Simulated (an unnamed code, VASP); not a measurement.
# I: VASP beside the unnamed code

File POSCAR:

```
I
1.0
    3.9473689914     -2.3679867364      0.0000000000
    3.9473689914      2.3679867364      0.0000000000
    0.0000000000      0.0000000000     10.0575299204
I
4
Direct
    0.8452745256      0.1547254744      0.8800124193
    0.3452745256      0.6547254744      0.6199875807
    0.1547254744      0.8452745256      0.1199875807
    0.6547254744      0.3452745256      0.3800124193
```

Contents of INCAR.step1:

```
SYSTEM = I
PREC = Accurate ; ENCUT = 520
ISMEAR = 0 ; SIGMA = 0.01
LREAL = .False. ; LASPH = .True.
NELM = 60 ; NBANDS = 22
GGA = PE ; ALGO = Normal
EDIFF = 1E-4 ; LWAVE = .True.
LCHARG = .False.
```

Contents of INCAR.step2:

```
SYSTEM = I
PREC = Accurate ; ENCUT = 520
EDIFF = 1E-7 ; ISMEAR = 0
SIGMA = 0.01 ; LREAL = .False.
LASPH = .True. ; NELM = 60
ALGO = Normal ; ISIF = 2
LWAVE = .False. ; LCHARG = .False.
METAGGA = R2SCAN ; LMIXTAU = .True.
NBANDS = 22 ; ISTART = 1
```

File KPOINTS:

```
Automatic mesh
0
Gamma
  6 6 2
  0 0 0
```

Input for the unnamed code:

```yaml
crystal:
  lattice:
    - [3.9473689914, -2.3679867364, 0.0]
    - [3.9473689914, 2.3679867364, 0.0]
    - [0.0, 0.0, 10.0575299204]
  atoms:
    - { symbol: I, position: [0.8452745256, 0.1547254744, 0.8800124193] }
    - { symbol: I, position: [0.3452745256, 0.6547254744, 0.6199875807] }
    - { symbol: I, position: [0.1547254744, 0.8452745256, 0.1199875807] }
    - { symbol: I, position: [0.6547254744, 0.3452745256, 0.3800124193] }
kpoints:
  mp_grid: { grid: [6, 6, 2] }
hamiltonian:
  xc: r2scan
scf:
  occupations: { method: fixed }
  n_extra_bands: 5
output:
  forces: true
  stress: true
  eigenvalues: true
```

Alike in both runs: task single point; functional r2SCAN; k mesh 6 × 6 × 2; no spin polarisation.

```csv
,VASP,unnamed code
version,VASP 6.6.1,unnamed code
potentials or method,"VASP PAW PBE potentials, release 64 (I)","plane waves, PAW"
plane-wave cutoff (eV),520,500
occupations,"gaussian, width 0.01 eV",fixed
valence electrons in the cell,28,68
```

The unnamed code gave:

| Quantity | Value |
| --- | --- |
| gap on the k mesh at the Fermi level (eV) | 1.13 |
| pressure (GPa) | -1.2 |
| traceless stress, the component that is largest in VASP (GPa) | -1.05 |
| rms of the force components (eV/Å) | 0.184 |

Q: Which values does VASP return?

A: gap on the k mesh at the Fermi level (eV): 1.12; pressure (GPa): -1.3; traceless stress, the component that is largest in VASP (GPa): -1.07; rms of the force components (eV/Å): 0.185.

VASP's potentials were made for PBE, not for r2SCAN. Atom by atom the forces differ by 0.001 eV/Å (rms over components). VASP's potentials hold 28 valence electrons a cell and the unnamed code's 68, so a difference there can come from the potentials and not from the codes.

Neither program's run includes spin-orbit coupling.

Run times:

|  | VASP | unnamed code |
| --- | --- | --- |
| wall time | not given | 22 s |
| run on | 1 core | 2 threads |
| processor | Intel Xeon 8259CL | Arm Neoverse N1 |
| launch command | `mpirun -np 1 vasp_std > vasp.out` | `dft run input.yaml --threads 2 --pin off --max-ram 3686MiB --backend cpu --events-out ev --progress --plain --runs-dir out` |

Each time is that of a single run on a host shared with other jobs, which can slow it. A time includes anything else that the run computed. The unnamed code was a development build. These times show the scale of the cost.
